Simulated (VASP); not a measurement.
Input of a VASP 6.6.1 run:

The input INCAR:

```
PREC = Accurate
ENCUT = 400
EDIFF = 1E-6
ISMEAR = -1
SIGMA = 0.1
LREAL = False
LASPH = True
NELM = 120
ALGO = Normal
ISIF = 2
LWAVE = False
LCHARG = True
GGA = PE
LELF = True
LVHAR = True
NBANDS = 37
GGA_COMPAT = False
```

Contents of KPOINTS:

```
regular mesh
0
Gamma
  4 4 3
```

The input POSCAR:

```
BaZn4
1.0
   -0.0278810000      4.2732480000      0.0060120000
    4.2450920000     -0.0278810000     -0.0289540000
    2.1429250000      2.1155580000     -5.0049800000
Zn Ba
4 1
Direct
    0.7183847928      0.2776671564      0.4833340702
    0.2495120845      0.7201201060      0.4943871322
    0.4054995142      0.3885061820      0.2466947031
    0.6312600224      0.6560513727      0.7496980655
   -0.0029390512      0.0283981356      0.0065514929
```

Potentials or basis: VASP PAW PBE potentials, release 64 (Zn, Ba_sv).

Launch:

```bash
$ cat potpaw_PBE.64/Zn/POTCAR potpaw_PBE.64/Ba_sv/POTCAR > POTCAR
$ mpirun -np 1 vasp_std > vasp.out
```

Question: What does it give for the band gap on the k mesh?

Answer: Zero (bands 29 and 30 overlap by 1.67 eV).

Question: Predict the largest force.

Answer: 2.586 eV/Å.

Stress tensor (GPa, compression positive):
```
17.90 -0.60 -0.81
-0.60 19.50 -2.57
-0.81 -2.57 15.79
```

Caveat: the k points lie up to 0.42 Å⁻¹ apart, too coarse for converged energies and pressures of a metal; spin-orbit coupling is left out, which moves the levels of the heavy elements; forces of over 1 eV/Å act on the atoms, so gaps and moduli don't describe the material at rest.

Timing: the PBE single point behind this (5 atoms in its input) needed 56 s of wall time on one MPI rank of Intel Xeon 8481C. The host was shared with other jobs, which can slow a run.
